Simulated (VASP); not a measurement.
# O (Fm-3m) in VASP: settings compared

The runs below take O through single point, with PBE, LDA.

Program: VASP 6.6.1. These are calculated values, not measurements. Logs are shortened: lines on timing, memory, paths and dates and some standing lists are left out, and cuts for length are marked.

**1. The cell of the first run**

The structure is cubic, space group Fm-3m (No. 225). The conventional cell has a = 3.173 Å, b = 3.173 Å, c = 3.173 Å, α = 90.00°, β = 90.00°, γ = 90.00°. O (site symmetry m-3m) has 12 O at 2.24 Å within 3.0 Å.

**2. Single point, PBE**

File INCAR:

```
  PREC = Accurate
  ENCUT = 600
  EDIFF = 1E-6
  ISMEAR = -1
  SIGMA = 0.03
  LREAL = F
  LASPH = T
  NELM = 120
  ALGO = Normal
  ISIF = 2
  LWAVE = F
  LCHARG = T
  GGA = PE
  LELF = T
  LVHAR = T
  NBANDS = 9
  GGA_COMPAT = F
```

File KPOINTS:

```
regular mesh
0
Gamma
  16 16 16
```

File POSCAR:

```
O
1.0
    0.0000000000      1.5863868670      1.5863868670
    1.5863868670      0.0000000000      1.5863868670
    1.5863868670      1.5863868670      0.0000000000
O
1
Direct
    0.0000000000      0.0000000000      0.0000000000
```

Potentials or basis: VASP PAW PBE potentials, release 64 (O).

The run is started by

```console
> cat potpaw_PBE.64/O/POTCAR > POTCAR
> mpirun -np 1 vasp_std > vasp.out
```

OUTCAR:

```text
PREC = Accurate
   ENCUT = 600
   EDIFF = 1E-6
   ISMEAR = -1
   LREAL = F
   LASPH = T
   NELM = 120
   ISIF = 2
   GGA = PE

 ion  position               nearest neighbor table
   1  0.000  0.000  0.000-

  LATTYP: Found a face centered cubic cell.
 ALAT       =     3.1727737340

  Lattice vectors:

 A1 = (   0.0000000000,   1.5863868670,   1.5863868670)
 A2 = (   1.5863868670,   0.0000000000,   1.5863868670)
 A3 = (   1.5863868670,   1.5863868670,   0.0000000000)

Analysis of symmetry for initial positions (statically):
=====================================================================
 Subroutine PRICEL returns:
 Original cell was already a primitive cell.

 Routine SETGRP: Setting up the symmetry group for a
 face centered cubic supercell.

 Subroutine GETGRP returns: Found 48 space group operations
 (whereof 48 operations were pure point group operations)
 out of a pool of 48 trial point group operations.

The static configuration has the point symmetry O_h .

Analysis of symmetry for dynamics (positions and initial velocities):
=====================================================================
 Subroutine PRICEL returns:
 Original cell was already a primitive cell.

 Routine SETGRP: Setting up the symmetry group for a
 face centered cubic supercell.

 Subroutine GETGRP returns: Found 48 space group operations
 (whereof 48 operations were pure point group operations)
 out of a pool of 48 trial point group operations.

The dynamic configuration has the point symmetry O_h .

 Subroutine INISYM returns: Found 48 space group operations
 (whereof 48 operations are pure point group operations),
 and found     1 'primitive' translations

----------------------------------------------------------------------------------------

                                     Primitive cell

  volume of cell :       7.9847

  direct lattice vectors                    reciprocal lattice vectors
     0.000000000  1.586386867  1.586386867    -0.315181631  0.315181631  0.315181631
     1.586386867  0.000000000  1.586386867     0.315181631 -0.315181631  0.315181631
     1.586386867  1.586386867  0.000000000     0.315181631  0.315181631 -0.315181631

  length of vectors
     2.243489822  2.243489822  2.243489822     0.545910598  0.545910598  0.545910598

  position of ions in fractional coordinates (direct lattice)
     0.000000000  0.000000000  0.000000000

  ion indices of the primitive-cell ions
   primitive index   ion index
[... 75 lines left out ...]
   EDIFFG = 0.1E-04   stopping-criterion for IOM
   NSW    =      0    number of steps for IOM
   IBRION =     -1    ionic relax: 0-MD 1-quasi-New 2-CG
   NFREE  =      0    steps in history (QN), initial steepest desc. (CG)
   ISIF   =      2    stress and relaxation
   ISYM   =      2    0-nonsym 1-usesym 2-fastsym
   POTIM  = 0.5000    time-step for ionic-motion
   TEBEG  =    0.0;   TEEND  =   0.0 temperature during run
   PSTRESS=    0.0 pullay stress
   NELECT =       6.0000    total number of electrons
   NUPDOWN=      -1.0000    fix difference up-down
   EMIN   =  10.00;   EMAX   =-10.00  energy-range for DOS
   EFERMI =   0.00;   METHOD = LEGACY
   ISMEAR =    -1;   SIGMA  =   0.03  broadening in eV -4-tet -1-fermi 0-gaus
   EFERMI_NEDOS =   21; number of points for ismear=-14 and -15
   IALGO  =     38    algorithm
   IMIX   =      4    mixing-type and parameters
     AMIX     =   0.40;   BMIX     =  1.00
     AMIX_MAG =   1.60;   BMIX_MAG =  1.00
  volume/ion in A,a.u.               =       7.98        53.88
  Fermi-wavevector in a.u.,A,eV,Ry     =   1.488354  2.812581 30.139580  2.215197
  Thomas-Fermi vector in A             =   2.601399
   LORBIT       =      0    0 simple, 1 ext, 2 COOP (PROOUT), +10 PAW based schemes
   GGA     = PE    functional components
   LHFCALC =     F    Hartree Fock is set to
   AEXX    =    0.0000 exact exchange contribution
   IVDW    =     0    specifies the selected vdW correction
   LEPSILON=     F    determine dielectric tensor
   LRPA    =     F    only Hartree local field effects (RPA)
 non-spin polarized calculation
  energy-cutoff  :      600.00
  volume of cell :        7.98
 maximum number of plane-waves:       283
 NGX is ok and might be reduce to    18
   NGX =  9   NGY =  9   NGZ =  9

 number of electron       6.0000004 magnetization

 Free energy of the ion-electron system (eV)
  ---------------------------------------------------
  ext. energy  EPLUGINS =         0.00000000
  ---------------------------------------------------
  free energy    TOTEN  =        -2.28975920 eV

  energy without entropy =       -2.28666848  energy(sigma->0) =       -2.28821384

 E-fermi :   1.9111     XC(G=0): -12.0810

 val. band max:        1.9088643365   @ k =  -0.3750   0.1250   0.0000
 cond. band min:       1.9130641829   @ k =   0.3125   0.3125   0.0000
 fundamental gap:      0.0041998464
 Fermi energy:         1.9111489863

 k-point     1 :       0.0000    0.0000    0.0000
  band No.  band energies     occupation
      1     -19.1700      2.00000
      2       3.7557      0.00000
      3       3.7557      0.00000
      4       3.7557      0.00000
      5      20.1537      0.00000
      6      36.4805      0.00000
      7      36.4805      0.00000
      8      36.4805      0.00000
      9      41.1722      0.00000
[... 265 lines left out ...]
 k-point    24 :      -0.0625    0.0625    0.0000
  band No.  band energies     occupation
      1     -18.8741      2.00000
      2       3.0218      0.00000
      3       3.5282      0.00000
      4       3.7329      0.00000
      5      20.6897      0.00000
      6      33.5164      0.00000
      7      36.5094      0.00000
      8      36.9368      0.00000
      9      43.7628      0.00000

 [... further k-points ...]

------------------------ aborting loop because EDIFF is reached ----------------------------------------

  FORCE on cell =-STRESS in cart. coord.  units (eV):
  Direction    XX          YY          ZZ          XY          YZ          ZX
  --------------------------------------------------------------------------------------
  -------------------------------------------------------------------------------------
  Total       -0.0228014     -0.0228014     -0.0228014     -0.0000000      0.0000000      0.0000000
  in kB       -4.5752541     -4.5752541     -4.5752541     -0.0000000      0.0000000      0.0000000
  external PRESSURE =      -4.5752541 kB  Pullay stress =       0.0000000 kB

 VOLUME and BASIS-vectors are now :
 -----------------------------------------------------------------------------
  energy-cutoff  :      600.00
  volume of cell :        7.98
      direct lattice vectors                 reciprocal lattice vectors
     0.000000000  1.586386867  1.586386867    -0.315181631  0.315181631  0.315181631
     1.586386867  0.000000000  1.586386867     0.315181631 -0.315181631  0.315181631
     1.586386867  1.586386867  0.000000000     0.315181631  0.315181631 -0.315181631

 POSITION                                       TOTAL-FORCE (eV/Angst)
 -----------------------------------------------------------------------------------
      0.00000      0.00000      0.00000         0.000000     -0.000000      0.000000
 -----------------------------------------------------------------------------------
    total drift:                                0.000000     -0.000000     -0.000000

  FREE ENERGIE OF THE ION-ELECTRON SYSTEM (eV)
  ---------------------------------------------------
  free  energy   TOTEN  =        -2.2897592037 eV

  energy  without entropy=       -2.2866684825  energy(sigma->0) =       -2.28821384
```

stdout:

```text
POSCAR found type information on POSCAR O
 POSCAR found :  1 types and       1 ions
 scaLAPACK will be used
 LDA part: xc-table for (Slater+PW92), standard interpolation
 POSCAR, INCAR and KPOINTS ok, starting setup
 FFT: planning ... GRIDC
 FFT: planning ... GRID_SOFT
 FFT: planning ... GRID
 WAVECAR not read
 entering main loop
```

Run time: 4.1 s. Hardware: 1 thread of Intel Xeon 6975P-C (Granite Rapids), shared host; peak memory 0.11 GiB.

What came out:

| Item | Value |
| --- | --- |
| Free energy | -2.2898 eV |
| Pressure | -0.5 GPa |
| Band gap on the k mesh | zero (bands 3 and 4 overlap by 3.35 eV) |

Levels at points of the mesh, in eV from the Fermi level:
```csv
k point,band 1,band 2,band 3,band 4,band 5,band 6
"(0.00, 0.00, 0.00)",-21.08,1.84,1.84,1.84,18.24,34.57
"(0.50, 0.00, 0.00)",-16.85,-6.66,1.06,1.06,21.63,24.91
"(0.50, 0.50, 0.00)",-15.45,-5.61,-0.73,-0.73,17.11,21.90
```

**3. Single point, LDA**

File INCAR:

```
PREC     = Accurate       # precision mode
ENCUT    = 600            # plane-wave cutoff, eV
EDIFF    = 1E-6           # SCF threshold, eV
ISMEAR   = -1             # smearing method
SIGMA    = 0.03           # smearing width, eV
LREAL    = F              # projectors in reciprocal space
LASPH    = T              # aspherical terms in the spheres
NELM     = 120            # most SCF steps
ALGO     = Normal         # electronic algorithm
ISIF     = 2              # what is computed and relaxed
LWAVE    = F              # write WAVECAR
LCHARG   = F              # write CHGCAR
GGA      = CA             # functional
NBANDS   = 9              # bands
GGA_COMPAT= F
```

File KPOINTS:

```
Automatic mesh
0
Gamma
  16 16 16
```

POSCAR is that of step 2.

Potentials or basis: VASP PAW LDA potentials, release 64 (O).

The run is started by

```console
> cat potpaw_LDA.64/O/POTCAR > POTCAR
> mpirun -np 1 vasp_std > vasp.out
```

It took 3.8 s on 1 thread of Intel Xeon 6975P-C (Granite Rapids), shared host; peak memory 0.11 GiB.

The run converged. Its results:

```yaml
Free_energy: -3.0637 eV
Pressure: -16.6 GPa
Band_gap_on_the_k_mesh: zero (bands 3 and 4 overlap by 3.42 eV)
```

Levels at points of the mesh, in eV from the Fermi level:
```tsv
k point	band 1	band 2	band 3	band 4	band 5	band 6
(0.00, 0.00, 0.00)	-20.87	1.87	1.87	1.87	18.11	34.26
(0.50, 0.00, 0.00)	-16.47	-6.79	1.08	1.08	21.36	24.47
(0.50, 0.50, 0.00)	-15.01	-5.70	-0.74	-0.74	16.69	21.51
```

Caveat: the cell stands under tension.
